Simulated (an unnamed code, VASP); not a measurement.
**K3C in VASP and in the unnamed code**

The input INCAR:

```
SYSTEM = K3C
ALGO = Normal ; EDIFF = 1E-6
EDIFFG = -0.04 ; ENCUT = 600
GGA = PE ; IBRION = 2
ISIF = 3 ; ISMEAR = 0
LASPH = .TRUE. ; LCHARG = .FALSE.
LREAL = .FALSE. ; LWAVE = .FALSE.
NELM = 60 ; NSW = 90
PREC = Accurate ; SIGMA = 0.1
```

The input KPOINTS:

```
k-points
0
G
  6 6 4
  0 0 0
```

File POSCAR:

```
K3C
1.0
    5.4913094600      0.0000000000      0.0000000000
   -2.7456547300      4.7556134900      0.0000000000
    0.0000000000      0.0000000000      4.1781263900
K C
3 1
Direct
    0.3333333300      0.6666666700      0.0000000000
    0.0000000000      0.0000000000      0.0000000000
    0.6666666700      0.3333333300      0.0000000000
    0.0000000000      0.0000000000      0.5000000000
```

Input for the unnamed code:

```yaml
crystal:
  lattice:
    - [5.49130946, 0.0, 0.0]
    - [-2.74565473, 4.75561349, 0.0]
    - [0.0, 0.0, 4.17812639]
  atoms:
    - { symbol: K, position: [0.33333333, 0.66666667, 0.0] }
    - { symbol: K, position: [0.0, 0.0, 0.0] }
    - { symbol: K, position: [0.66666667, 0.33333333, 0.0] }
    - { symbol: C, position: [0.0, 0.0, 0.5] }
basis:
  ecutwfc: 420
kpoints:
  mp_grid: { grid: [6, 6, 4] }
hamiltonian:
  xc: pbe
scf:
  occupations: { method: gaussian, width: 0.1 }
  lower_state_search: "off"
output:
  forces: true
  stress: true
  eigenvalues: true
relax:
  adjacent_minimum: "off"
  f_tol: 0.04
  max_steps: 70
  cell: { stress_tol: 0.4 }
```

Alike in both runs: task relaxation of cell and atoms; functional PBE; k mesh 6 × 6 × 4; occupations gaussian, width 0.1 eV; no spin polarisation.

```csv
,VASP,unnamed code
version,VASP 6.6.1,unnamed code
potentials or method,"VASP PAW PBE potentials, release 64 (K_sv, C), cutoff 600 eV","scalar-relativistic, plane waves, PAW"
valence electrons in the cell,31,31
```

VASP gave:

| Property | Result |
| --- | --- |
| gap on the k mesh at the Fermi level, each at its own relaxed structure (eV) | none |
| relaxed volume (Å³/atom) | 51.34 |
| relaxed cell length with the largest relative difference (Å) | 6.981 |

Problem. Which values does the unnamed code return?

Solution. gap on the k mesh at the Fermi level, each at its own relaxed structure (eV): none; relaxed volume (Å³/atom): 51.76; relaxed cell length with the largest relative difference (Å): 7.030.

A gap of «none» marks a metal or a gap that the smearing closes.

The k mesh is coarse, so the values compare programs but aren't converged. Noted on VASP's run: the volume moved by over 15 %.

Wall times: PBE cell relaxation in the unnamed code, 32 s on one thread of Arm Neoverse V2. The times give a sense of scale, and aren't a controlled comparison. The hosts were shared, so the times are rough. The unnamed code was a development build.
